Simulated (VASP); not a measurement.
# Ni2N (P4/mmm) in VASP: further runs

The runs below take Ni2N through relaxation of cell and atoms, with PBE.

Program: VASP 6.6.1. These are calculated values, not measurements. Logs are shortened: lines on timing, memory, paths and dates and some standing lists are left out, and cuts for length are marked.

### 1 The cell of the first run

The structure is tetragonal, space group P4/mmm (No. 123). The conventional cell has a = 3.453 Å, b = 3.453 Å, c = 3.018 Å, α = 90.00°, β = 90.00°, γ = 90.00°. Within 2.3 Å of Ni (site symmetry mmm) lie 2 N at 1.73 Å. Within 2.3 Å of N (site symmetry 4/mmm) lie 4 Ni at 1.73 Å.

The cell was generated, and may not be a known phase.

### 2 Relaxation of cell and atoms, PBE, collinear spin, ferromagnetic start

INCAR reads:

```
ALGO = Normal
EDIFF = 1E-7
EDIFFG = -0.04
ENCUT = 600
GGA = PE
IBRION = 2
ISIF = 3
ISMEAR = 0
ISPIN = 2
LASPH = True
LCHARG = False
LMAXMIX = 4
LORBIT = 11
LREAL = False
LWAVE = False
MAGMOM = 2 2 0
NELM = 150
NSW = 90
PREC = Accurate
SIGMA = 0.1
```

KPOINTS reads:

```
k-points
0
Gamma
  6 6 6
```

POSCAR reads:

```
Ni2N
1.0
    3.4534602400      0.0000000000      0.0000000000
    0.0000000000      3.4534602400      0.0000000000
    0.0000000000      0.0000000000      3.0176828600
Ni N
2 1
Direct
    0.0000000000      0.5000000000      0.0000000000
    0.5000000000      0.0000000000      0.0000000000
    0.0000000000      0.0000000000      0.0000000000
```

Potentials or basis: VASP PAW PBE potentials, release 64 (Ni, N).

Launch:

```bash
> cat potpaw_PBE.64/Ni/POTCAR potpaw_PBE.64/N/POTCAR > POTCAR
> mpirun -np 1 vasp_std > vasp.out
```

OUTCAR:

```text
EDIFF = 1E-7
   EDIFFG = -0.04
   ENCUT = 600
   GGA = PE
   IBRION = 2
   ISIF = 3
   ISMEAR = 0
   ISPIN = 2
   LASPH = True
   LORBIT = 11
   LREAL = False
   NELM = 150
   NSW = 90
   PREC = Accurate

 ion  position               nearest neighbor table
   1  0.000  0.500  0.000-   3 1.73   3 1.73   2 2.44   2 2.44   2 2.44   2 2.44
   2  0.500  0.000  0.000-   3 1.73   3 1.73   1 2.44   1 2.44   1 2.44   1 2.44
   3  0.000  0.000  0.000-   1 1.73   2 1.73   1 1.73   2 1.73

  LATTYP: Found a simple tetragonal cell.
 ALAT       =     3.4534602400
 C/A-ratio  =     0.8738142762

  Lattice vectors:

 A1 = (   3.4534602400,   0.0000000000,   0.0000000000)
 A2 = (   0.0000000000,   3.4534602400,   0.0000000000)
 A3 = (   0.0000000000,   0.0000000000,   3.0176828600)

Analysis of symmetry for initial positions (statically):
=====================================================================
 Subroutine PRICEL returns:
 Original cell was already a primitive cell.

 Routine SETGRP: Setting up the symmetry group for a
 simple tetragonal supercell.

 Subroutine GETGRP returns: Found 16 space group operations
 (whereof 16 operations were pure point group operations)
 out of a pool of 16 trial point group operations.

The static configuration has the point symmetry D_4h.

Analysis of symmetry for dynamics (positions and initial velocities):
=====================================================================
 Subroutine PRICEL returns:
 Original cell was already a primitive cell.

 Routine SETGRP: Setting up the symmetry group for a
 simple tetragonal supercell.

 Subroutine GETGRP returns: Found 16 space group operations
 (whereof 16 operations were pure point group operations)
 out of a pool of 16 trial point group operations.

The dynamic configuration has the point symmetry D_4h.

Analysis of structural, dynamic, and magnetic symmetry:
=====================================================================
 Subroutine PRICEL returns:
 Original cell was already a primitive cell.

 Routine SETGRP: Setting up the symmetry group for a
 simple tetragonal supercell.

 Subroutine GETGRP returns: Found 16 space group operations
 (whereof 16 operations were pure point group operations)
 out of a pool of 16 trial point group operations.

The overall configuration has the point symmetry D_4h.

 Subroutine INISYM returns: Found 16 space group operations
 (whereof 16 operations are pure point group operations),
 and found     1 'primitive' translations

[... 124 lines left out ...]
   IVDW    =     0    specifies the selected vdW correction
   LEPSILON=     F    determine dielectric tensor
   LRPA    =     F    only Hartree local field effects (RPA)
 conjugate gradient relaxation of ions
 spin polarized calculation
 Gauss-broadening in eV      SIGMA  =   0.10
  energy-cutoff  :      600.00
  volume of cell :       35.99
 maximum number of plane-waves:      1220
 NGX is ok and might be reduce to    28
   NGX = 13   NGY = 13   NGZ = 13

--------------------------------------- Ionic step        1  -------------------------------------------

 number of electron      24.9999994 magnetization      -0.0000382

 number of electron      24.9999994 magnetization       0.0000887

 Free energy of the ion-electron system (eV)
  ---------------------------------------------------
  ext. energy  EPLUGINS =         0.00000000
  ---------------------------------------------------
  free energy    TOTEN  =       -18.03778147 eV

  energy without entropy =      -18.02622330  energy(sigma->0) =      -18.03200238

------------------------ aborting loop because EDIFF is reached ----------------------------------------

  FORCE on cell =-STRESS in cart. coord.  units (eV):
  Direction    XX          YY          ZZ          XY          YZ          ZX
  --------------------------------------------------------------------------------------
  -------------------------------------------------------------------------------------
  Total        5.1637933      5.1637933      0.0317520      0.0000000      0.0000000      0.0000000
  in kB      229.8777398    229.8777398      1.4135121      0.0000000      0.0000000      0.0000000
  external PRESSURE =     153.7229973 kB  Pullay stress =       0.0000000 kB
[... 96 lines left out ...]
  FREE ENERGIE OF THE ION-ELECTRON SYSTEM (eV)
  ---------------------------------------------------
  free  energy   TOTEN  =       -18.1900513411 eV

  energy  without entropy=      -18.1746344848  energy(sigma->0) =      -18.18234291

[... ionic steps 4 to 9 ...]

--------------------------------------- Ionic step       10  -------------------------------------------

 number of electron      25.0000020 magnetization       0.0000013

 number of electron      25.0000020 magnetization      -0.0000018
[... 75 lines left out ...]
 number of electron      25.0000021 magnetization      -0.0000006

 number of electron      25.0000021 magnetization       0.0000011

 Free energy of the ion-electron system (eV)
  ---------------------------------------------------
  ext. energy  EPLUGINS =         0.00000000
  ---------------------------------------------------
  free energy    TOTEN  =       -18.22564367 eV

  energy without entropy =      -18.21032491  energy(sigma->0) =      -18.21798429

 E-fermi :   6.2301     XC(G=0): -11.6451

 val. band max:        6.1994290148   @ k =   0.5000   0.1667   0.5000
 cond. band min:       6.2507175900   @ k =   0.1667   0.0000   0.5000
 fundamental gap:      0.0512885752
 Fermi energy:         6.2301000405

 spin component 1

 k-point     1 :       0.0000    0.0000    0.0000
  band No.  band energies     occupation
      1     -10.5351      1.00000
      2       1.3720      1.00000
      3       1.8427      1.00000
      4       1.8427      1.00000
      5       2.6823      1.00000
      6       3.6004      1.00000
[... 493 lines left out ...]
     17      14.3624      0.00000
     18      17.1071      0.00000

 [... further k-points ...]

 spin component 2

 k-point     1 :       0.0000    0.0000    0.0000
  band No.  band energies     occupation
      1     -10.5351      1.00000
      2       1.3720      1.00000
      3       1.8427      1.00000
      4       1.8427      1.00000
      5       2.6823      1.00000
      6       3.6004      1.00000
[... 525 lines left out ...]
  FREE ENERGIE OF THE ION-ELECTRON SYSTEM (eV)
  ---------------------------------------------------
  free  energy   TOTEN  =       -18.2256436707 eV

  energy  without entropy=      -18.2103249080  energy(sigma->0) =      -18.21798429

 reached required accuracy - stopping structural energy minimisation

 total charge

# of ion       s       p       d       tot
------------------------------------------
    1        0.476   0.572   8.396   9.444
    2        0.476   0.572   8.396   9.444
    3        1.268   2.430   0.000   3.698
--------------------------------------------------
tot          2.221   3.574  16.792  22.587

 magnetization (x)

# of ion       s       p       d       tot
------------------------------------------
    1       -0.000  -0.000  -0.000  -0.000
    2       -0.000  -0.000  -0.000  -0.000
    3        0.000   0.000   0.000   0.000
--------------------------------------------------
tot          0.000  -0.000  -0.000  -0.000
```

OSZICAR:

```text
N       E                     dE             d eps       ncg     rms          rms(c)
DAV:   1     0.157230282871E+03    0.15723E+03   -0.13191E+04  2880   0.198E+03
[... 142 lines left out ...]
DAV:   4    -0.182260865419E+02    0.19294E-02   -0.35798E-03  3368   0.699E-01    0.175E-01
DAV:   5    -0.182256581495E+02    0.42839E-03   -0.59860E-04  4208   0.310E-01    0.394E-02
DAV:   6    -0.182256460619E+02    0.12088E-04   -0.69867E-05  3100   0.981E-02    0.209E-02
DAV:   7    -0.182256443580E+02    0.17039E-05   -0.94481E-06  3504   0.455E-02    0.800E-03
DAV:   8    -0.182256439623E+02    0.39575E-06   -0.99705E-07  3244   0.152E-02    0.336E-03
DAV:   9    -0.182256436772E+02    0.28511E-06   -0.51336E-08  1502   0.447E-03    0.454E-04
DAV:  10    -0.182256436707E+02    0.64301E-08   -0.22804E-08  1454   0.190E-03
  12 F= -.18225644E+02 E0= -.18217984E+02  d E =-.124185E-03  mag=    -0.0000
```

Run time: 3.8 min. Hardware: 1 thread of Intel Xeon 6975P-C (Granite Rapids), shared host; peak memory 0.2 GiB.

Results:

```
Free energy                                           : -18.2256 eV
Relaxed volume                                        : 11.74 Å³/atom
Relaxed cell                                          : a = 3.581 Å, b = 3.581 Å, c = 2.747 Å, α = 90.00°, β = 90.00°, γ = 90.00°
Space group after relaxing (to 0.1 Å)                 : P4/mmm (No. 123)
Energy gained by relaxing                             : 62.6 meV/atom
Ionic steps                                           : 12
Pressure after relaxing                               : 0.0 GPa
Net moment                                            : 0.00 μB per cell
Valence electrons inside the program's atomic spheres : Ni 9.44; N 3.70
```

Step by step:
| step | energy change (eV) | largest force (eV/Å) | pressure (GPa) | volume (Å³) |
| --- | --- | --- | --- | --- |
| 1 | 0.0000 | 0.0000 | 15.37 | 35.99 |
| 2 | 0.1648 | 0.0000 | -16.98 | 42.24 |
| 3 | -0.1523 | 0.0000 | -1.26 | 38.38 |
| 4 | -0.1525 | 0.0000 | -0.83 | 38.30 |
| 5 | -0.1525 | 0.0000 | -0.56 | 38.25 |
| 6 | -0.1565 | 0.0000 | -0.56 | 38.00 |
| 7 | -0.1694 | 0.0000 | -0.51 | 37.23 |
| 8 | -0.1862 | 0.0000 | 0.07 | 35.70 |
| 9 | -0.1877 | 0.0000 | 0.54 | 35.03 |
| 10 | -0.1877 | 0.0000 | 0.43 | 35.17 |
| 11 | -0.1839 | 0.0000 | -2.39 | 35.55 |
| 12 | -0.1879 | 0.0000 | -0.02 | 35.23 |

Final structure:
```xyz
3
Lattice="3.5811 0.0000 0.0000 0.0000 3.5811 0.0000 0.0000 0.0000 2.7468" Properties=species:S:1:pos:R:3 pbc="T T T"
Ni    0.0000    1.7905    2.7468
Ni    1.7905    0.0000    0.0000
N     0.0000    0.0000    0.0000
```

Caveat: the moments typed at the start vanished in this run.

### 3 Relaxation of cell and atoms, PBE

This run uses another cell than the first one, of 11.83 Å³/atom.

INCAR reads:

```
SYSTEM = Ni2N
  PREC = Accurate
  ENCUT = 600
  EDIFF = 1E-6
  ISMEAR = 0
  SIGMA = 0.1
  LREAL = .False.
  LASPH = .True.
  NELM = 100
  ALGO = Normal
  ISIF = 3
  LWAVE = .False.
  LCHARG = .False.
  GGA = PE
  IBRION = 2
  NSW = 100
  EDIFFG = -0.01
```

KPOINTS reads:

```
Automatic mesh
0
Gamma
  14 14 16
  0 0 0
```

POSCAR reads:

```
Ni2N
1.0
    3.5760489435      0.0000000000      0.0000000000
    0.0000000000      3.5760489435      0.0000000000
    0.0000000000      0.0000000000      2.7741041431
Ni N
2 1
Direct
    0.0000000000      0.5000000000      0.0000000000
    0.5000000000      0.0000000000      0.0000000000
    0.0000000000      0.0000000000      0.0000000000
```

Potentials or basis: VASP PAW PBE potentials, release 64 (Ni, N).

Launch:

```bash
> cat potpaw_PBE.64/Ni/POTCAR potpaw_PBE.64/N/POTCAR > POTCAR
> mpirun -np 1 vasp_std > vasp.out
```

It took 11 min on 1 thread of Intel Xeon 6975P-C (Granite Rapids), shared host; peak memory 0.34 GiB.

The run converged. Its results:

- Free energy: -18.2122 eV
- Relaxed volume: 11.71 Å³/atom
- Relaxed cell: a = 3.584 Å, b = 3.584 Å, c = 2.734 Å, α = 90.00°, β = 90.00°, γ = 90.00°
- Space group after relaxing (to 0.1 Å): P4/mmm (No. 123)
- Energy gained by relaxing: 0.5 meV/atom
- Ionic steps: 12
- Pressure after relaxing: 0.0 GPa
- Band gap on the k mesh: zero (an odd number of electrons rules out a gap without spin polarisation)

The path:
```
step  energy change (eV)  largest force (eV/Å)  pressure (GPa)  volume (Å³)
   1              0.0000                0.0000            0.39        35.48
   2             -0.0002                0.0000           -1.08        35.62
   3             -0.0004                0.0000           -0.49        35.56
   4             -0.0010                0.0000           -0.31        35.45
   5             -0.0013                0.0000           -0.28        35.35
   6             -0.0016                0.0000           -0.12        35.16
   7             -0.0016                0.0000           -0.23        35.23
   8             -0.0016                0.0000           -0.32        35.21
   9             -0.0016                0.0000           -0.31        35.18
  10             -0.0016                0.0000           -0.31        35.17
  11             -0.0013                0.0000            0.76        35.02
  12             -0.0016                0.0000           -0.01        35.12
```

Final structure:
```yaml
crystal:
  lattice:
    - [3.58393, 0.00000, 0.00000]
    - [0.00000, 3.58393, 0.00000]
    - [0.00000, 0.00000, 2.73443]
  atoms:
    - { symbol: Ni, position: [0.00000, 0.50000, 0.00000] }
    - { symbol: Ni, position: [0.50000, 0.00000, 0.00000] }
    - { symbol: N, position: [0.00000, 0.00000, 0.00000] }
```

Levels at points of the mesh, in eV from the Fermi level:
```tsv
k point	band 9	band 10	band 11	band 12	band 13	band 14	band 15	band 16
(0.00, 0.00, 0.00)	-1.80	-1.24	-1.01	-0.76	-0.76	-0.59	2.86	7.40
(0.50, 0.00, 0.00)	-1.67	-1.36	-0.98	-0.89	-0.11	1.10	4.04	5.56
(0.50, 0.50, 0.00)	-1.39	-1.19	-0.56	-0.49	0.59	0.59	2.02	8.80
(0.00, 0.00, 0.50)	-1.61	-1.24	-1.24	-0.57	-0.22	-0.22	3.56	5.88
(0.50, 0.00, 0.50)	-1.59	-1.27	-0.51	-0.20	0.05	0.57	3.07	6.59
(0.50, 0.50, 0.50)	-0.85	-0.39	-0.39	0.93	1.95	1.95	3.26	3.64
```

Caveat: the run has no spin polarisation.

The gap in the log of VASP goes by the Fermi energy; the results here count the filled bands.